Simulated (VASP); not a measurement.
# Si (I4/mmm) in VASP: notebook

The runs below take Si through single point, with LDA.

Program: VASP 6.6.1. These are calculated values, not measurements. Logs are shortened: lines on timing, memory, paths and dates and some standing lists are left out, and cuts for length are marked.

## Step 1: The cell of the first run

Symmetry: I4/mmm, No. 139, tetragonal system. Conventional cell: a = 6.603 Å, b = 6.603 Å, c = 3.912 Å, α = 90.00°, β = 90.00°, γ = 90.00°. Within 3.1 Å of Si (site symmetry m2m) lie 4 Si at 2.36 Å.

## Step 2: Single point, LDA (strain +0.0250 x Voigt [0, 0, 1, 0, 0, 0])

Input file INCAR:

```
SYSTEM = Si
PREC = Accurate ; ENCUT = 520
EDIFF = 1E-6 ; ISMEAR = 0
SIGMA = 0.03 ; LREAL = .False.
LASPH = .True. ; NELM = 80
ALGO = Normal ; ISIF = 2
LWAVE = .False. ; LCHARG = .False.
GGA = CA ; NBANDS = 16
```

Input file KPOINTS:

```
Automatic mesh
0
Gamma
  10 10 10
  0 0 0
```

Input file POSCAR:

```
Si
1.0
   -3.3012718576      3.3012718576      1.9560740714
    3.3012718576     -3.3012718576      1.9560740714
    3.3012718576      3.3012718576     -1.9560740714
Si
4
Direct
    0.1788433299      0.1788433299      0.3576866598
    0.8211566701      0.8211566701      0.6423133402
    0.1788433299      0.8211566701      0.0000000000
    0.8211566701      0.1788433299      0.0000000000
```

Potentials or basis: VASP PAW LDA potentials, release 64 (Si).

On the command line:

```bash
$ cat potpaw_LDA.64/Si/POTCAR > POTCAR
$ mpirun -np 1 vasp_std > vasp.out
```

OUTCAR:

```text
SYSTEM = Si
   PREC = Accurate
   ENCUT = 520
   EDIFF = 1E-6
   ISMEAR = 0
   LREAL = .False.
   LASPH = .True.
   NELM = 80
   ISIF = 2
   GGA = CA

 ion  position               nearest neighbor table
   1  0.179  0.179  0.358-   3 2.36   4 2.36   2 2.36   2 2.36
   2  0.821  0.821  0.642-   3 2.36   4 2.36   1 2.36   1 2.36
   3  0.179  0.821  0.000-   1 2.36   2 2.36   4 2.36   4 2.36
   4  0.821  0.179  0.000-   1 2.36   2 2.36   3 2.36   3 2.36

  LATTYP: Found a body centered tetragonal cell.
 ALAT       =     6.6025437152
 C/A-ratio  =     0.5925213541

  Lattice vectors:

 A1 = (  -3.3012718576,   3.3012718576,   1.9560740714)
 A2 = (   3.3012718576,  -3.3012718576,   1.9560740714)
 A3 = (   3.3012718576,   3.3012718576,  -1.9560740714)

Analysis of symmetry for initial positions (statically):
=====================================================================
 Subroutine PRICEL returns:
 Original cell was already a primitive cell.

 Routine SETGRP: Setting up the symmetry group for a
 body centered tetragonal supercell.

 Subroutine GETGRP returns: Found 16 space group operations
 (whereof 16 operations were pure point group operations)
 out of a pool of 16 trial point group operations.

The static configuration has the point symmetry D_4h.

Analysis of symmetry for dynamics (positions and initial velocities):
=====================================================================
 Subroutine PRICEL returns:
 Original cell was already a primitive cell.

 Routine SETGRP: Setting up the symmetry group for a
 body centered tetragonal supercell.

 Subroutine GETGRP returns: Found 16 space group operations
 (whereof 16 operations were pure point group operations)
 out of a pool of 16 trial point group operations.

The dynamic configuration has the point symmetry D_4h.

 Subroutine INISYM returns: Found 16 space group operations
 (whereof 16 operations are pure point group operations),
 and found     1 'primitive' translations

----------------------------------------------------------------------------------------

                                     Primitive cell

  volume of cell :      85.2723

  direct lattice vectors                    reciprocal lattice vectors
    -3.301271858  3.301271858  1.956074071     0.000000000  0.151456778  0.255614042
     3.301271858 -3.301271858  1.956074071     0.151456778  0.000000000  0.255614042
     3.301271858  3.301271858 -1.956074071     0.151456778  0.151456778  0.000000000

  length of vectors
     5.061918364  5.061918364  5.061918364     0.297115624  0.297115624  0.214192230

  position of ions in fractional coordinates (direct lattice)
     0.178843330  0.178843330  0.357686660
     0.821156670  0.821156670  0.642313340
     0.178843330  0.821156670  0.000000000
     0.821156670  0.178843330  0.000000000

  ion indices of the primitive-cell ions
   primitive index   ion index
                 1           1
                 2           2
                 3           3
                 4           4

----------------------------------------------------------------------------------------

 KPOINTS: Automatic mesh

Automatic generation of k-mesh.
 Grid dimensions read from file:
 generate k-points for:   10   10   10

 Generating k-lattice:

  Cartesian coordinates                     Fractional coordinates (reciprocal lattice)
     0.000000000  0.015145678  0.025561404     0.100000000  0.000000000 -0.000000000
     0.015145678  0.000000000  0.025561404     0.000000000  0.100000000 -0.000000000
     0.015145678  0.015145678  0.000000000     0.000000000  0.000000000  0.100000000

  Length of vectors
     0.029711562  0.029711562  0.021419223

  Shift w.r.t. Gamma in fractional coordinates (k-lattice)
     0.000000000  0.000000000  0.000000000

 Subroutine IBZKPT returns following result:
 ===========================================

 Found    102 irreducible k-points:

 Following reciprocal coordinates:
            Coordinates               Weight
  0.000000  0.000000  0.000000      1.000000
  0.100000  0.000000  0.000000      8.000000
  0.200000  0.000000  0.000000      8.000000
  0.300000  0.000000  0.000000      8.000000
  0.400000  0.000000  0.000000      8.000000
  0.500000  0.000000 -0.000000      4.000000
[... 16 lines left out ...]
  0.300000  0.300000  0.000000      8.000000
  0.400000  0.300000  0.000000     16.000000
 [... further k-points ...]
   k-points           NKPTS =    102   k-points in BZ     NKDIM =    102   number of bands    NBANDS=     16
   number of dos      NEDOS =    301   number of ions     NIONS =      4
   total plane-waves  NPLWV =  64000
   dimension x,y,z NGX =    40 NGY =   40 NGZ =   40
   dimension x,y,z NGXF=    80 NGYF=   80 NGZF=   80
   ions per type =               4
   NGX,Y,Z   is equivalent  to a cutoff of  13.14, 13.14, 13.14 a.u.
   NGXF,Y,Z  is equivalent  to a cutoff of  26.27, 26.27, 26.27 a.u.
 SYSTEM =  Si
   PREC   = accura    normal or accurate (medium, high low for compatibility)
   ISTART =      0    job   : 0-new  1-cont  2-samecut
   ICHARG =      2    charge: 1-file 2-atom 10-const
   ISPIN  =      1    spin polarized calculation?
   LNONCOLLINEAR =      F non collinear calculations
   LSORBIT =      F    spin-orbit coupling
   LASPH  =      T    aspherical Exc in radial PAW
   ENCUT  =  520.0 eV  38.22 Ry    6.18 a.u.   9.41  9.41  9.41*2*pi/ulx,y,z
   NELM   =     80;   NELMIN=  2; NELMDL= -5     # of ELM steps
   EDIFF  = 0.1E-05   stopping-criterion for ELM
   LREAL  =      F    real-space projection
   EDIFFG = 0.1E-04   stopping-criterion for IOM
   NSW    =      0    number of steps for IOM
   IBRION =     -1    ionic relax: 0-MD 1-quasi-New 2-CG
   NFREE  =      0    steps in history (QN), initial steepest desc. (CG)
   ISIF   =      2    stress and relaxation
   ISYM   =      2    0-nonsym 1-usesym 2-fastsym
   POTIM  = 0.5000    time-step for ionic-motion
   TEBEG  =    0.0;   TEEND  =   0.0 temperature during run
   PSTRESS=    0.0 pullay stress
   NELECT =      16.0000    total number of electrons
   NUPDOWN=      -1.0000    fix difference up-down
   EMIN   =  10.00;   EMAX   =-10.00  energy-range for DOS
   EFERMI =   0.00;   METHOD = LEGACY
   ISMEAR =     0;   SIGMA  =   0.03  broadening in eV -4-tet -1-fermi 0-gaus
   EFERMI_NEDOS =   21; number of points for ismear=-14 and -15
   IALGO  =     38    algorithm
   IMIX   =      4    mixing-type and parameters
     AMIX     =   0.40;   BMIX     =  1.00
     AMIX_MAG =   1.60;   BMIX_MAG =  1.00
  volume/ion in A,a.u.               =      21.32       143.86
  Fermi-wavevector in a.u.,A,eV,Ry     =   0.937229  1.771105 11.951323  0.878397
  Thomas-Fermi vector in A             =   2.064318
   LORBIT       =      0    0 simple, 1 ext, 2 COOP (PROOUT), +10 PAW based schemes
   GGA     = CA    functional components
   LHFCALC =     F    Hartree Fock is set to
   AEXX    =    0.0000 exact exchange contribution
   IVDW    =     0    specifies the selected vdW correction
   LEPSILON=     F    determine dielectric tensor
   LRPA    =     F    only Hartree local field effects (RPA)
 non-spin polarized calculation
 Gauss-broadening in eV      SIGMA  =   0.03
  energy-cutoff  :      520.00
  volume of cell :       85.27
 maximum number of plane-waves:      2339
 NGX is ok and might be reduce to    40

 number of electron      16.0000000 magnetization

 Free energy of the ion-electron system (eV)
  ---------------------------------------------------
  ext. energy  EPLUGINS =         0.00000000
  ---------------------------------------------------
  free energy    TOTEN  =       -23.34855505 eV

  energy without entropy =      -23.34850819  energy(sigma->0) =      -23.34853162

 E-fermi :   5.4024     XC(G=0):  -9.2974

 val. band max:        5.3935057338   @ k =   0.5000   0.5000   0.5000
 cond. band min:       5.4688027647   @ k =   0.5000   0.5000   0.4000
 fundamental gap:      0.0752970309
 Fermi energy:         5.4024154831

 k-point     1 :       0.0000    0.0000    0.0000
  band No.  band energies     occupation
      1      -6.6728      2.00000
      2      -2.2781      2.00000
      3      -0.2076      2.00000
      4      -0.2076      2.00000
      5       1.5892      2.00000
      6       3.7661      2.00000
[... 8 lines left out ...]
     15      10.5655      0.00000
     16      11.9693      0.00000

 k-point     2 :       0.1000    0.0000    0.0000
  band No.  band energies     occupation
      1      -6.5657      2.00000
      2      -2.3187      2.00000
      3      -0.3658      2.00000
      4      -0.0476      2.00000
      5       1.6830      2.00000
      6       3.1759      2.00000
[... 8 lines left out ...]
     15      10.1726      0.00000
     16      12.4989      0.00000

 k-point     3 :       0.2000    0.0000    0.0000
  band No.  band energies     occupation
      1      -6.2505      2.00000
      2      -2.3679      2.00000
      3      -0.8129      2.00000
      4       0.1972      2.00000
      5       1.8127      2.00000
      6       2.1890      2.00000
[... 8 lines left out ...]
     15      10.6103      0.00000
     16      12.1793      0.00000

 k-point     4 :       0.3000    0.0000    0.0000
  band No.  band energies     occupation
      1      -5.7511      2.00000
      2      -2.3323      2.00000
      3      -1.5434      2.00000
      4       0.0089      2.00000
      5       1.4120      2.00000
      6       1.9177      2.00000
[... 8 lines left out ...]
     15      11.5485      0.00000
     16      11.5922      0.00000

 k-point     5 :       0.4000    0.0000    0.0000
  band No.  band energies     occupation
      1      -5.1487      2.00000
      2      -2.4004      2.00000
      3      -2.2051      2.00000
      4      -0.4632      2.00000
      5       1.0980      2.00000
      6       1.8737      2.00000
[... 8 lines left out ...]
     15      11.3221      0.00000
     16      12.6326      0.00000

 k-point     6 :       0.5000    0.0000   -0.0000
  band No.  band energies     occupation
      1      -4.7848      2.00000
      2      -2.8725      2.00000
      3      -2.1142      2.00000
      4      -0.7023      2.00000
      5       1.0202      2.00000
      6       1.8470      2.00000
[... 8 lines left out ...]
     15      10.8860      0.00000
     16      12.9803      0.00000
[... 267 lines left out ...]
 k-point    21 :      -0.3000    0.2000    0.0000
  band No.  band energies     occupation
      1      -6.2397      2.00000
      2      -3.3752      2.00000
      3      -0.5118      2.00000
      4       0.4422      2.00000
      5       2.7804      2.00000
      6       2.8723      2.00000
[... 8 lines left out ...]
     15      11.2727      0.00000
     16      11.8159      0.00000

 k-point    22 :      -0.2000    0.2000    0.0000
  band No.  band energies     occupation
      1      -6.4517      2.00000
      2      -3.1190      2.00000
      3      -0.1065      2.00000
      4      -0.0434      2.00000
      5       2.5708      2.00000
      6       3.5327      2.00000
[... 8 lines left out ...]
     15      11.0311      0.00000
     16      12.8238      0.00000

 k-point    23 :       0.3000    0.3000    0.0000
  band No.  band energies     occupation
      1      -4.6862      2.00000
      2      -3.2214      2.00000
      3      -2.4384      2.00000
      4      -0.3071      2.00000
      5       0.9349      2.00000
      6       2.4956      2.00000
[... 8 lines left out ...]
     15      11.8391      0.00000
     16      12.7592      0.00000

 k-point    24 :       0.4000    0.3000    0.0000
  band No.  band energies     occupation
      1      -5.0319      2.00000
      2      -3.7784      2.00000
      3      -1.7857      2.00000
      4       0.2777      2.00000
      5       1.1761      2.00000
      6       2.3863      2.00000
[... 8 lines left out ...]
     15      11.3939      0.00000
     16      11.8070      0.00000

 [... further k-points ...]

------------------------ aborting loop because EDIFF is reached ----------------------------------------

  FORCE on cell =-STRESS in cart. coord.  units (eV):
  Direction    XX          YY          ZZ          XY          YZ          ZX
  --------------------------------------------------------------------------------------
  -------------------------------------------------------------------------------------
  Total       -0.3139780     -0.3139780     -2.6654640      0.0000000      0.0000000      0.0000000
  in kB       -5.8993194     -5.8993194    -50.0812927      0.0000000      0.0000000      0.0000000
  external PRESSURE =     -20.6266438 kB  Pullay stress =       0.0000000 kB

 VOLUME and BASIS-vectors are now :
 -----------------------------------------------------------------------------
  energy-cutoff  :      520.00
  volume of cell :       85.27
      direct lattice vectors                 reciprocal lattice vectors
    -3.301271858  3.301271858  1.956074071     0.000000000  0.151456778  0.255614042
     3.301271858 -3.301271858  1.956074071     0.151456778  0.000000000  0.255614042
     3.301271858  3.301271858 -1.956074071     0.151456778  0.151456778  0.000000000

 POSITION                                       TOTAL-FORCE (eV/Angst)
 -----------------------------------------------------------------------------------
      1.18082      1.18082     -0.00000         0.158776      0.158776     -0.000000
      2.12045      2.12045      1.95607        -0.158776     -0.158776      0.000000
      2.12045     -2.12045      1.95607        -0.158776      0.158776      0.000000
     -2.12045      2.12045      1.95607         0.158776     -0.158776      0.000000
 -----------------------------------------------------------------------------------
    total drift:                               -0.000000     -0.000000      0.000000

  FREE ENERGIE OF THE ION-ELECTRON SYSTEM (eV)
  ---------------------------------------------------
  free  energy   TOTEN  =       -23.3485550540 eV

  energy  without entropy=      -23.3485081908  energy(sigma->0) =      -23.34853162
```

Run time: 65 s. Hardware: 1 thread of Intel Xeon 6975P-C (Granite Rapids), shared host; peak memory 0.24 GiB.

Results:

```yaml
Free_energy: -23.3486 eV
Pressure: -2.1 GPa
Largest_force: 0.225 eV/Å
Band_gap_on_the_k_mesh: zero (filled and empty bands touch)
```

Forces in eV/Å, atoms in the order of the input:
```
Si   0.159  0.159  0.000
Si  -0.159 -0.159  0.000
Si  -0.159  0.159  0.000
Si   0.159 -0.159  0.000
```

Caveat: the cell differs from its parent crystal (strain +0.0250 x Voigt [0, 0, 1, 0, 0, 0]); semilocal functionals underestimate gaps, and a narrow one can read as zero.

## Step 3: Single point, LDA (strain +0.0500 x Voigt [0, 0, 1, 0, 0, 0])

Input file INCAR:

```
PREC     = Accurate       # precision mode
ENCUT    = 520            # plane-wave cutoff, eV
EDIFF    = 1E-6           # SCF threshold, eV
ISMEAR   = 0              # smearing method
SIGMA    = 0.03           # smearing width, eV
LREAL    = False          # projectors in reciprocal space
LASPH    = True           # aspherical terms in the spheres
NELM     = 80             # most SCF steps
ALGO     = Normal         # electronic algorithm
ISIF     = 2              # what is computed and relaxed
LWAVE    = False          # write WAVECAR
LCHARG   = False          # write CHGCAR
GGA      = CA             # functional
NBANDS   = 16             # bands
```

Input file KPOINTS:

```
Automatic mesh
0
Gamma
  10 10 10
```

Input file POSCAR:

```
Si
1.0
   -3.3012718576      3.3012718576      2.0037831951
    3.3012718576     -3.3012718576      2.0037831951
    3.3012718576      3.3012718576     -2.0037831951
Si
4
Direct
    0.1788433299      0.1788433299      0.3576866598
    0.8211566701      0.8211566701      0.6423133402
    0.1788433299      0.8211566701      0.0000000000
    0.8211566701      0.1788433299      0.0000000000
```

Potentials or basis: VASP PAW LDA potentials, release 64 (Si).

On the command line:

```bash
$ cat potpaw_LDA.64/Si/POTCAR > POTCAR
$ mpirun -np 1 vasp_std > vasp.out
```

Wall time 57 s (1 thread of Intel Xeon 6975P-C (Granite Rapids), shared host); peak memory 0.24 GiB.

It converged, with:

- Free energy: -23.2567 eV
- Pressure: -3.8 GPa
- Largest force: 0.418 eV/Å
- Band gap on the k mesh: zero (bands 8 and 9 overlap by 0.07 eV)

Forces in eV/Å, atoms in the order of the input:
```
Si   0.296  0.296  0.000
Si  -0.296 -0.296  0.000
Si  -0.296  0.296  0.000
Si   0.296 -0.296  0.000
```

Stress tensor (GPa, compression positive):
```
-1.21  0.00  0.00
 0.00 -1.21  0.00
 0.00  0.00 -9.04
```

Levels at points of the mesh, in eV from the Fermi level:
| k point | band 4 | band 5 | band 6 | band 7 | band 8 | band 9 | band 10 | band 11 | band 12 | band 13 |
| --- | --- | --- | --- | --- | --- | --- | --- | --- | --- | --- |
| (0.00, 0.00, 0.00) | -5.49 | -3.67 | -1.62 | -1.62 | -0.62 | 1.05 | 1.38 | 1.38 | 2.37 | 2.37 |
| (0.50, 0.00, 0.00) | -5.90 | -4.21 | -3.41 | -2.36 | -1.21 | 0.87 | 2.50 | 3.08 | 3.54 | 4.30 |
| (0.50, 0.50, 0.00) | -4.93 | -2.67 | -2.21 | -1.78 | -1.61 | 1.13 | 1.53 | 1.93 | 4.10 | 4.11 |
| (0.50, 0.50, 0.50) | -4.88 | -3.18 | -0.26 | -0.15 | 0.08 | 0.08 | 2.54 | 3.89 | 4.19 | 4.19 |

Caveat: the cell differs from its parent crystal (strain +0.0500 x Voigt [0, 0, 1, 0, 0, 0]); the stress differs along the axes, from -9 to -1 GPa; semilocal functionals underestimate gaps, and a narrow one can read as zero.

## Step 4: Single point, LDA (strain +0.0750 x Voigt [0, 0, 1, 0, 0, 0])

Input file INCAR:

```
SYSTEM = Si
ALGO = Normal
EDIFF = 1E-7
ENCUT = 520
GGA = CA
ISIF = 2
ISMEAR = 0
LASPH = .True.
LCHARG = .True.
LELF = .True.
LREAL = .False.
LVHAR = .True.
LWAVE = .False.
NBANDS = 16
NELM = 80
PREC = Accurate
SIGMA = 0.03
```

Input file KPOINTS:

```
k-points
0
Gamma
  10 10 10
  0 0 0
```

Input file POSCAR:

```
Si
1.0
   -3.3012718576      3.3012718576      2.0514923188
    3.3012718576     -3.3012718576      2.0514923188
    3.3012718576      3.3012718576     -2.0514923188
Si
4
Direct
    0.1788433299      0.1788433299      0.3576866598
    0.8211566701      0.8211566701      0.6423133402
    0.1788433299      0.8211566701      0.0000000000
    0.8211566701      0.1788433299      0.0000000000
```

On the command line:

```bash
$ cat potpaw_LDA.64/Si/POTCAR > POTCAR
$ mpirun -np 1 vasp_std > vasp.out
```

It took 71 s on 1 thread of Intel Xeon 6975P-C (Granite Rapids), shared host; peak memory 0.24 GiB.

The run converged. Its results:

| Item | Value |
| --- | --- |
| Free energy | -23.1167 eV |
| Pressure | -5.2 GPa |
| Largest force | 0.561 eV/Å |
| Band gap on the k mesh | zero (bands 8 and 9 overlap by 0.16 eV) |

Forces in eV/Å, atoms in the order of the input:
```
Si   0.397  0.397  0.000
Si  -0.397 -0.397  0.000
Si  -0.397  0.397  0.000
Si   0.397 -0.397  0.000
```

Stress tensor (GPa, compression positive):
```
 -1.64   0.00   0.00
  0.00  -1.64   0.00
  0.00   0.00 -12.43
```

Levels at points of the mesh, in eV from the Fermi level:
```
           k point  band 5  band 6  band 7  band 8  band 9  band 10  band 11  band 12
(0.00, 0.00, 0.00)   -3.53   -1.59   -1.59   -0.60    0.99     1.29     1.29     2.58
(0.50, 0.00, 0.00)   -4.03   -3.25   -2.25   -1.03    1.01     2.63     3.20     3.63
(0.50, 0.50, 0.00)   -2.50   -2.19   -1.75   -1.38    1.01     1.47     2.01     4.10
(0.50, 0.50, 0.50)   -3.18   -0.26   -0.19    0.17    0.17     2.23     4.14     4.14
```

Caveat: the cell differs from its parent crystal (strain +0.0750 x Voigt [0, 0, 1, 0, 0, 0]); the stress differs along the axes, from -12 to -2 GPa; semilocal functionals underestimate gaps, and a narrow one can read as zero.

[end of part 1 of 2]

The gap in the log of VASP goes by the Fermi energy; the results here count the filled bands.